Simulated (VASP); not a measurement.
Wanted: the native input for a VASP 6.6.1 run.

| Item | Value |
| --- | --- |
| Task | single point |
| Functional | PBE |
| Potentials or basis | VASP PAW PBE potentials, release 64 (Si) |
| Cutoff | 400 eV |
| k mesh | 2 × 2 × 2 |
| Occupations | fermi-dirac, width 0.05 eV |
| Spin | no spin polarisation |
| Dipole correction | no |
| Further INCAR settings | ALGO = Normal; EDIFF = 1e-06; NBANDS = 48 |

The structure of Si (a cell with a defect) lies in POSCAR:

```
Si
1.0
    0.0000000000      5.4300000000      5.4300000000
    5.4300000000      0.0000000000      5.4300000000
    5.4300000000      5.4300000000      0.0000000000
Si
17
Direct
    0.0318508287     -0.0088489871      0.0550184162
    0.0990699816      0.2362523020      0.1207642726
    0.0110405157      0.1163259669      0.5217955801
    0.1502302026      0.1614272560      0.6883333333
   -0.1655064457      0.6164456722      0.0563535912
    0.0239502762      0.6614088398      0.1697329650
    0.0502854512      0.5689226519      0.5062154696
    0.0827440147      0.7021731123      0.6853222836
    0.5232320442      0.0244290976      0.0191436464
    0.6688674033      0.1447237569      0.1339871087
    0.4891344383      0.0275138122      0.5183057090
    0.6478268877      0.1534622468      0.6210497238
    0.6344751381      0.5322099448     -0.0355985267
    0.3639871087      0.7187200737      0.2295488029
    0.4419705341      0.5251197053      0.5694475138
    0.6508011050      0.6573941068      0.5853683241
    0.3532228361      0.4325230203      0.9757458564
```

These files were run (other wordings do the same):

INCAR

```
ALGO     = Normal         # electronic algorithm
EDIFF    = 1E-6           # SCF threshold, eV
ENCUT    = 400            # plane-wave cutoff, eV
GGA      = PE             # functional
GGA_COMPAT= False        
ISIF     = 2              # what is computed and relaxed
ISMEAR   = -1             # smearing method
LASPH    = True           # aspherical terms in the spheres
LCHARG   = False          # write CHGCAR
LREAL    = False          # projectors in reciprocal space
LWAVE    = False          # write WAVECAR
NBANDS   = 48             # bands
NELM     = 120            # most SCF steps
PREC     = Accurate       # precision mode
SIGMA    = 0.05           # smearing width, eV
```

KPOINTS

```
k-points
0
Gamma
  2 2 2
```

Potentials or basis: VASP PAW PBE potentials, release 64 (Si).

Run with:

```console
$ cat potpaw_PBE.64/Si/POTCAR > POTCAR
$ mpirun -np 1 vasp_std > vasp.out
```

It gave:

* Pressure: -0.1 GPa
* Largest force: 2.861 eV/Å
* Band gap on the k mesh: zero (bands 34 and 35 overlap by 0.08 eV)

Caveat: the k points lie up to 0.50 Å⁻¹ apart; the atoms stand as in a frame of molecular dynamics.

Wall time 110 s on 1 thread of Intel Xeon 8481C (shared host), peak memory 0.34 GiB.
